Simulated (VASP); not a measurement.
Here is a VASP 6.6.1 calculation.

Contents of INCAR:

```
SYSTEM = Al
  ALGO = Normal
  EDIFF = 1E-6
  ENCUT = 400
  GGA = PE
  GGA_COMPAT = .FALSE.
  ISIF = 2
  ISMEAR = 1
  LASPH = .TRUE.
  LCHARG = .FALSE.
  LREAL = .FALSE.
  LWAVE = .FALSE.
  NBANDS = 42
  NELM = 120
  PREC = Accurate
  SIGMA = 0.1
```

Contents of KPOINTS:

```
k-points
0
G
  7 4 4
  0 0 0
```

Contents of POSCAR:

```
Al
1.0
    4.0408058683      0.0000000000      0.0000000000
    0.0000000000      6.3890750662      0.0000000000
    0.0000000000      0.0000000000     13.2606372297
Al
18
Direct
    0.0000000000     -0.0056743327      0.0240041700
    0.5000000000      0.3194050417      0.0615118632
    0.0000000000      0.6111712474      0.1316048585
    0.5000000000      0.9074945020      0.1726507682
    0.0000000000      0.2039475243      0.2184011230
    0.5000000000      0.5000000000      0.2740902834
    0.0000000000      0.7960524757      0.3297794438
    0.5000000000      0.0925054980      0.3755297985
    0.0000000000      0.3888287526      0.4165757082
    0.5000000000      0.6805949583      0.4866687036
    0.0000000000      0.0056743327      0.5241763967
    0.0000000000      0.4170643115      0.6213613941
    0.5000000000      0.1056181476      0.6739751090
    0.0000000000      0.8012598383      0.7157631400
    0.5000000000      0.5000000000      0.7740902834
    0.0000000000      0.1987401617      0.8324174267
    0.5000000000      0.8943818524      0.8742054577
    0.0000000000      0.5829356885      0.9268191726
```

Potentials or basis: VASP PAW PBE potentials, release 64 (Al).

Launch:

```bash
$ cat potpaw_PBE.64/Al/POTCAR > POTCAR
$ mpirun -np 1 vasp_std > vasp.out
```

**Question.** Predict the largest force.

**Answer.** 0.021 eV/Å.

**Question.** Estimate the pressure.

**Answer.** -4.6 GPa.

Stress tensor (GPa, compression positive):
```
-3.92  0.00  0.00
 0.00 -4.53  0.83
 0.00  0.83 -5.23
```

Timing: the PBE single point behind this (18 atoms in its input) needed 15 min of wall time on one MPI rank of AMD EPYC 7R13. The host was shared, so the time is rough.
